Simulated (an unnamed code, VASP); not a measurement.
**Two plane-wave programs on Ge2Sb2Te5**

The input INCAR:

```
SYSTEM = Ge2Sb2Te5
  PREC = Accurate
  ENCUT = 520
  EDIFF = 1E-7
  ISMEAR = 0
  SIGMA = 0.03
  LREAL = .False.
  LASPH = .True.
  NELM = 100
  ALGO = Normal
  ISIF = 2
  LWAVE = .False.
  LCHARG = .False.
  GGA = PE
  NBANDS = 44
```

Contents of KPOINTS:

```
Automatic mesh
0
Gamma
  12 12 2
  0 0 0
```

File POSCAR:

```
Ge2Sb2Te5
1.0
    4.2750728312      0.0000000000      0.0000000000
   -2.1375364156      3.7023216749      0.0000000000
    0.0000000000      0.0000000000     16.0755563673
Ge Sb Te
2 2 5
Direct
    0.0000000000      0.0000000000      0.3313200918
    0.0000000000      0.0000000000      0.6686799082
    0.3333333333      0.6666666667      0.1120971408
    0.6666666667      0.3333333333      0.8879028592
    0.0000000000      0.0000000000      0.0000000000
    0.3333333333      0.6666666667      0.7914345914
    0.6666666667      0.3333333333      0.2085654086
    0.3333333333      0.6666666667      0.4096023866
    0.6666666667      0.3333333333      0.5903976134
```

Input for the unnamed code:

```yaml
crystal:
  lattice:
    - [4.2750728312, 0.0, 0.0]
    - [-2.1375364156, 3.7023216749, 0.0]
    - [0.0, 0.0, 16.0755563673]
  atoms:
    - { symbol: Ge, position: [0.0, 0.0, 0.3313200918] }
    - { symbol: Ge, position: [0.0, 0.0, 0.6686799082] }
    - { symbol: Sb, position: [0.3333333333, 0.6666666667, 0.1120971408] }
    - { symbol: Sb, position: [0.6666666667, 0.3333333333, 0.8879028592] }
    - { symbol: Te, position: [0.0, 0.0, 0.0] }
    - { symbol: Te, position: [0.3333333333, 0.6666666667, 0.7914345914] }
    - { symbol: Te, position: [0.6666666667, 0.3333333333, 0.2085654086] }
    - { symbol: Te, position: [0.3333333333, 0.6666666667, 0.4096023866] }
    - { symbol: Te, position: [0.6666666667, 0.3333333333, 0.5903976134] }
basis:
  ecutwfc: 420
kpoints:
  mp_grid: { grid: [12, 12, 2] }
hamiltonian:
  xc: pbe
scf:
  occupations: { method: gaussian, width: 0.03 }
output:
  forces: true
  stress: true
  eigenvalues: true
```

Alike in both runs: task single point; functional PBE; k mesh 12 × 12 × 2; occupations gaussian, width 0.03 eV; no spin polarisation.

```csv
,VASP,unnamed code
version,VASP 6.6.1,unnamed code
potentials or method,"VASP PAW PBE potentials, release 64 (Ge_d, Sb, Te)","scalar-relativistic, plane waves, PAW"
plane-wave cutoff (eV),520,420
valence electrons in the cell,68,138
```

|  | VASP | unnamed code | unnamed code less VASP |
| --- | --- | --- | --- |
| gap on the k mesh at the Fermi level (eV) | none | none | - |
| pressure (GPa) | 6.2 | 6.2 | -0.04 |
| traceless stress, the component that is largest in VASP (GPa) | 2.03 | 2.06 | +0.026 |
| rms of the force components (eV/Å) | 0.371 | 0.362 | -0.0096 |

Atom by atom the forces differ by 0.011 eV/Å (rms over components). A gap of «none» marks a metal or a gap that the smearing closes. VASP's potentials hold 68 valence electrons a cell and the unnamed code's 138, so a difference there can come from the potentials and not from the codes.

Spin-orbit coupling is off throughout.

Time and hardware:

|  | unnamed code | VASP |
| --- | --- | --- |
| wall time | 9.6 s | not given |
| run on | 2 threads | 1 core |
| processor | Intel Xeon 6975P-C (Granite Rapids) | AMD EPYC 7R13 (Zen 3) |
| launch command | `dft run input.yaml --threads 2 --pin off --max-ram 4096MiB --backend cpu --events-out ev --progress --plain --runs-dir out` | `mpirun -np 1 vasp_std > vasp.out` |

Each run was timed once on a host shared with other jobs, which can slow it. A time includes anything else that the run computed. The unnamed code was a development build.
